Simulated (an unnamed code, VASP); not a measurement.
Rb: VASP beside the unnamed code

```
Rb
1.0
    -2.68596    2.68596    2.68596
     2.68596   -2.68596    2.68596
     2.68596    2.68596   -2.68596
Rb
1
Direct
  0.00000 0.00000 0.00000
```

Alike in both runs: task single point; functional LDA; k mesh 8 × 8 × 8; occupations fermi-dirac, width 0.3 eV; no spin polarisation.

```csv
,VASP,unnamed code
version,VASP 6.6.1,unnamed code
potentials or method,"VASP PAW LDA potentials, release 64 (Rb_sv), cutoff 520 eV","plane waves (420 eV) with PAW, scalar-relativistic"
valence electrons in the cell,9,9
```

```tsv
	VASP	unnamed code	unnamed code less VASP
pressure (GPa)	0.1	0.1	0.00
```

LDA's correlation is that of Perdew and Zunger in VASP and of Perdew and Wang (1992) in the unnamed code.

Cost of the runs:

- unnamed code: 0.7 s of wall time on 2 threads of an Arm Neoverse V2, started by `dft run input.yaml --threads 2 --pin off --max-ram 5120MiB --backend cpu --events-out ev --progress --plain --runs-dir out`.

Each time is that of a single run on a shared host, so it is rough. A time includes anything else that the run computed. The unnamed code was a development build. These times show the scale of the cost.
